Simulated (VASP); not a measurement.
Set up this calculation in VASP 6.6.1, as the native input.

```
Task                   : single point
Functional             : r2SCAN
Potentials or basis    : VASP PAW PBE potentials, release 64 (C)
Cutoff                 : 520 eV
k mesh                 : 14 × 14 × 14
Occupations            : gaussian, width 0.05 eV
Spin                   : no spin polarisation
Dipole correction      : no
Further INCAR settings : ALGO = Normal; EDIFF = 1e-06; NBANDS = 11
```

C:

```
C
1.0
     0.00000    2.12700    3.34800
     1.22800    0.00000    3.34800
     1.22800    2.12700    0.00000
C
2
Direct
  0.12187 0.78853 0.21147
  0.83333 0.16667 0.83333
```

This cell differs from its parent crystal: atom 1 (C) moved by (+0.000, -0.300) A along [1 1 0] and z.

The input as run:

POSCAR

```
C
1.0
    0.0000000000      2.1270000000      3.3480000000
    1.2280000000      0.0000000000      3.3480000000
    1.2280000000      2.1270000000      0.0000000000
C
2
Direct
    0.1218671326      0.7885271326      0.2114728674
    0.8333300000      0.1666700000      0.8333300000
```

INCAR.step1

```
  PREC = Accurate
  ENCUT = 520
  ISMEAR = 0
  SIGMA = 0.05
  LREAL = F
  LASPH = T
  NELM = 100
  NBANDS = 11
  GGA = PE
  ALGO = Normal
  EDIFF = 1E-4
  LWAVE = T
  LCHARG = F
```

INCAR.step2

```
  PREC = Accurate
  ENCUT = 520
  EDIFF = 1E-6
  ISMEAR = 0
  SIGMA = 0.05
  LREAL = F
  LASPH = T
  NELM = 100
  ALGO = Normal
  ISIF = 2
  LWAVE = F
  LCHARG = F
  METAGGA = R2SCAN
  LMIXTAU = T
  NBANDS = 11
  ISTART = 1
```

KPOINTS

```
Automatic mesh
0
Gamma
  14 14 14
```

Potentials or basis: VASP PAW PBE potentials, release 64 (C).

The run is started by

```console
$ cat potpaw_PBE.64/C/POTCAR > POTCAR
$ cp INCAR.step1 INCAR
$ mpirun -np 1 vasp_std > vasp.out
$ cp INCAR.step2 INCAR
$ mpirun -np 1 vasp_std > vasp.out
```

It gave:

```yaml
Pressure: -3.5 GPa
Largest_force: 5.194 eV/Å
Band_gap_on_the_k_mesh: zero (bands 4 and 5 overlap by 0.17 eV)
```

Caveat: the cell differs from its parent crystal (atom 1 (C) moved by (+0.000, -0.300) A along [1 1 0] and z); the stress differs along the axes, from -13 to 2 GPa; the PAW data sets were made with another functional, which shifts forces and pressure a little.

It took 8 min on 1 thread of Intel(R) Xeon(R) Platinum 8559C (Emerald Rapids) (shared host), peak memory 0.23 GiB.
